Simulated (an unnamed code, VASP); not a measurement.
## Two plane-wave programs on KZnI3

File INCAR:

```
SYSTEM = KZnI3
ALGO = Normal ; EDIFF = 1E-7
EDIFFG = -0.08 ; ENCUT = 600
GGA = PE ; IBRION = 2
ISIF = 3 ; ISMEAR = 0
LASPH = .True. ; LCHARG = .False.
LREAL = .False. ; LWAVE = .False.
NELM = 100 ; NSW = 36
PREC = Accurate ; SIGMA = 0.15
```

The input KPOINTS:

```
k-points
0
Gamma
  3 3 2
  0 0 0
```

POSCAR

```
KZnI3
1.0
    5.3499704600      0.0000000000      0.0000000000
   -2.6749852300      4.6332103200      0.0000000000
    0.0000000000      0.0000000000      8.7181602500
K Zn I
1 1 3
Direct
    0.0000000000      0.0000000000      0.5000000000
    0.0000000000      0.0000000000      0.0000000000
    0.5000000000      0.0000000000      0.5000000000
    0.0000000000      0.5000000000      0.5000000000
    0.5000000000      0.5000000000      0.5000000000
```

Input for the unnamed code:

```yaml
crystal:
  lattice:
    - [5.34997046, 0.0, 0.0]
    - [-2.67498523, 4.63321032, 0.0]
    - [0.0, 0.0, 8.71816025]
  atoms:
    - { symbol: K, position: [0.0, 0.0, 0.5] }
    - { symbol: Zn, position: [0.0, 0.0, 0.0] }
    - { symbol: I, position: [0.5, 0.0, 0.5] }
    - { symbol: I, position: [0.0, 0.5, 0.5] }
    - { symbol: I, position: [0.5, 0.5, 0.5] }
basis:
  ecutwfc: 420
kpoints:
  mp_grid: { grid: [3, 3, 2] }
hamiltonian:
  xc: pbe
scf:
  occupations: { method: gaussian, width: 0.15 }
  lower_state_search: "off"
output:
  forces: true
  stress: true
  eigenvalues: true
relax:
  adjacent_minimum: "off"
  f_tol: 0.08
  max_steps: 16
  cell: { stress_tol: 0.8 }
```

Alike in both runs: task relaxation of cell and atoms; functional PBE; k mesh 3 × 3 × 2; occupations gaussian, width 0.15 eV; no spin polarisation.

|  | VASP | unnamed code |
| --- | --- | --- |
| version | VASP 6.6.1 | unnamed code |
| potentials or method | VASP PAW PBE potentials, release 64 (K_sv, Zn, I), cutoff 600 eV | scalar-relativistic, plane waves, PAW |
| valence electrons in the cell | 42 | 72 |

The unnamed code gave:

```
gap on the k mesh at the Fermi level, each at its own relaxed structure (eV)  : none
relaxed volume (Å³/atom)                                                      : 64.46
relaxed length of the cell vector where the two differ most in proportion (Å) : 7.784
```

**Question.** Estimate VASP's values.

**Answer.** gap on the k mesh at the Fermi level, each at its own relaxed structure (eV): none; relaxed volume (Å³/atom): 73.48; relaxed length of the cell vector where the two differ most in proportion (Å): 8.705.

A gap of «none» marks a metal or a gap that the smearing closes. One of these differences is far larger than is usual between the two programs; its cause wasn't traced. VASP's potentials hold 42 valence electrons a cell and the unnamed code's 72, so a difference there can come from the potentials and not from the codes.

The k mesh is coarse, so the values compare programs but aren't converged. Spin-orbit coupling is off throughout. Noted on VASP's run: the volume moved by over 15 %.

How long it took:

|  | unnamed code | VASP |
| --- | --- | --- |
| wall time | 61 s | not given |
| run on | 1 thread | 1 core |
| processor | Arm Neoverse V2 | Intel Xeon Platinum 8259CL (Skylake/Cascade Lake) |
| launch command | `dft run input.yaml --threads 1 --pin off --max-ram 2560MiB --backend cpu --events-out ev --progress --plain --runs-dir out` | `mpirun -np 1 vasp_std > vasp.out` |

Each time is that of a single run on a host shared with other jobs, which can slow it. The unnamed code's time covers its whole relaxation, of 13 steps. The unnamed code was a development build.
